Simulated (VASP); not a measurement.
Here is a VASP 6.6.1 calculation.

The input INCAR:

```
SYSTEM = Sn
PREC = Accurate
ENCUT = 400
EDIFF = 1E-6
ISMEAR = -1
SIGMA = 0.05
LREAL = .FALSE.
LASPH = .TRUE.
NELM = 120
ALGO = Normal
ISIF = 2
LWAVE = .FALSE.
LCHARG = .FALSE.
GGA = PS
NBANDS = 51
GGA_COMPAT = .FALSE.
```

The input KPOINTS:

```
Automatic mesh
0
G
  6 6 3
  0 0 0
```

File POSCAR:

```
Sn
1.0
    3.2697510000     -3.2697510000      0.0000000000
    0.0000000000      3.2697510000     -3.2697510000
    6.5120037167      6.5120037167      6.5120037167
Sn
6
Direct
    0.0000000000      0.0000000000      0.9995100000
    0.0000000000      0.0000000000      0.2504900000
    0.3333330000      0.6666670000      0.3328430000
    0.3333330000      0.6666670000      0.5838240000
    0.6666670000      0.3333330000      0.6661760000
    0.6666670000      0.3333330000      0.9171570000
```

Potentials or basis: VASP PAW PBE potentials, release 64 (Sn_d).

Command:

```bash
$ cat potpaw_PBE.64/Sn_d/POTCAR > POTCAR
$ mpirun -np 1 vasp_std > vasp.out
```

Task: Predict the pressure.

Result: 0.2 GPa.

Task: Estimate the largest force.

Result: 0.006 eV/Å.

Task: Estimate the band gap on the k mesh.

Result: Zero (bands 42 and 43 overlap by 0.16 eV).

Forces in eV/Å, atoms in the order of the input:
```
Sn   0.004  0.004  0.004
Sn  -0.004 -0.004 -0.004
Sn   0.004  0.004  0.004
Sn  -0.004 -0.004 -0.004
Sn   0.004  0.004  0.004
Sn  -0.004 -0.004 -0.004
```

Caveat: the PAW data sets were made with another functional, which shifts forces and pressure a little; spin-orbit coupling is left out, which moves the levels of the heavy elements.

The PBEsol single point behind this (6 atoms in its input) took 3.9 min on one MPI rank of Intel Xeon 8259CL. The host was shared with other jobs.
